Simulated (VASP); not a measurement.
# HfMo: single point with PBE

The system is HfMo.

```
CELL_PARAMETERS angstrom
1.67341 -2.44033 0.00000
1.67341 2.44033 0.00000
0.00000 0.00000 4.44692
ATOMIC_POSITIONS crystal
Hf 0.00000 0.00000 0.00000
Mo 0.50000 0.50000 0.50000
```

```json
{
 "Program": "VASP 6.6.1",
 "Task": "single point",
 "Functional": "PBE",
 "Potentials or basis": "VASP PAW PBE potentials, release 64 (Hf_pv, Mo_sv)",
 "Cutoff": "520 eV",
 "k mesh": "10 × 10 × 6",
 "Occupations": "fermi-dirac, width 0.05 eV",
 "Spin": "no spin polarisation",
 "Dipole correction": "no",
 "Further INCAR settings": "ALGO = Normal; EDIFF = 1e-07; NBANDS = 19"
}
```

```json
{
 "Pressure": "1.7 GPa",
 "Band gap on the k mesh": "zero (bands 12 and 13 overlap by 2.59 eV)"
}
```

Stress tensor (GPa, compression positive):
```
1.80 0.00 0.00
0.00 1.86 0.00
0.00 0.00 1.40
```

Levels at points of the mesh, in eV from the Fermi level:
| k point | band 8 | band 9 | band 10 | band 11 | band 12 | band 13 | band 14 | band 15 | band 16 | band 17 |
| --- | --- | --- | --- | --- | --- | --- | --- | --- | --- | --- |
| (0.00, 0.00, 0.00) | -6.95 | -3.96 | -1.74 | -0.42 | 0.16 | 1.43 | 1.94 | 2.64 | 2.73 | 4.79 |
| (0.50, 0.00, 0.00) | -2.81 | -2.70 | -1.52 | -1.01 | -0.49 | 0.03 | 1.40 | 2.53 | 4.41 | 5.60 |
| (0.50, 0.50, 0.00) | -4.04 | -3.79 | -3.66 | -1.98 | 1.26 | 3.62 | 3.79 | 4.94 | 5.97 | 7.16 |
| (0.00, 0.00, 0.50) | -5.06 | -4.13 | -1.18 | -0.40 | 0.46 | 1.18 | 1.24 | 1.26 | 1.74 | 3.82 |
| (0.50, 0.00, 0.50) | -4.14 | -3.80 | -1.85 | -1.37 | 1.77 | 1.96 | 2.29 | 2.54 | 4.71 | 5.69 |
| (0.50, 0.50, 0.50) | -2.73 | -2.35 | -2.23 | -1.56 | 0.00 | 0.75 | 2.00 | 2.92 | 3.68 | 7.46 |

Wall time 100 s on 1 thread of AMD EPYC 7R13, with other jobs on the host, peak memory 0.22 GiB.

Caveat: spin-orbit coupling is left out, which moves the levels of the heavy elements.
